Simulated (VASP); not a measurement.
Wanted: the native input for a VASP 6.6.1 run.

| Property | Result |
| --- | --- |
| Task | single point |
| Functional | BLYP |
| Potentials or basis | VASP PAW PBE potentials, release 64 (Os) |
| Cutoff | 520 eV |
| k mesh | 15 × 15 × 4 |
| Occupations | fermi-dirac, width 0.1 eV |
| Spin | no spin polarisation |
| Dipole correction | no |
| Further INCAR settings | ALGO = Normal; EDIFF = 1e-06; NBANDS = 24 |

The structure of Os lies in POSCAR:

```
Os
1.0
    2.7459938951      0.0000000000      0.0000000000
   -1.3729969475      2.3781004718      0.0000000000
    0.0000000000      0.0000000000      8.8036037796
Os
4
Direct
    0.0000000000      1.0000000000      0.0000000000
    1.0000000000      1.0000000000      0.5000000000
    0.3333333333      0.6666666667      0.2500000000
    0.6666666667      0.3333333333      0.7500000000
```

One way to write it, as run:

INCAR

```
SYSTEM = Os
AGGAC = 1.0
AGGAX = 1.0
ALDAC = 0.0
ALDAX = 1.0
ALGO = Normal
EDIFF = 1E-6
ENCUT = 520
GGA = B5
ISIF = 2
ISMEAR = -1
LASPH = .TRUE.
LCHARG = .FALSE.
LREAL = .FALSE.
LWAVE = .FALSE.
NBANDS = 24
NELM = 60
PREC = Accurate
SIGMA = 0.1
```

KPOINTS

```
k-points
0
G
  15 15 4
  0 0 0
```

Potentials or basis: VASP PAW PBE potentials, release 64 (Os).

Launch:

```bash
$ cat potpaw_PBE.64/Os/POTCAR > POTCAR
$ mpirun -np 1 vasp_std > vasp.out
```

It gave:

| Property | Result |
| --- | --- |
| Pressure | 18.4 GPa |
| Band gap on the k mesh | zero (bands 16 and 17 overlap by 3.44 eV) |

Caveat: the cell stands under pressure; the PAW data sets were made with another functional, which shifts forces and pressure a little; spin-orbit coupling is left out, which moves the levels of the heavy elements.

Wall time 3.5 min on 1 thread of AMD EPYC 7R13 (shared host), peak memory 0.23 GiB.
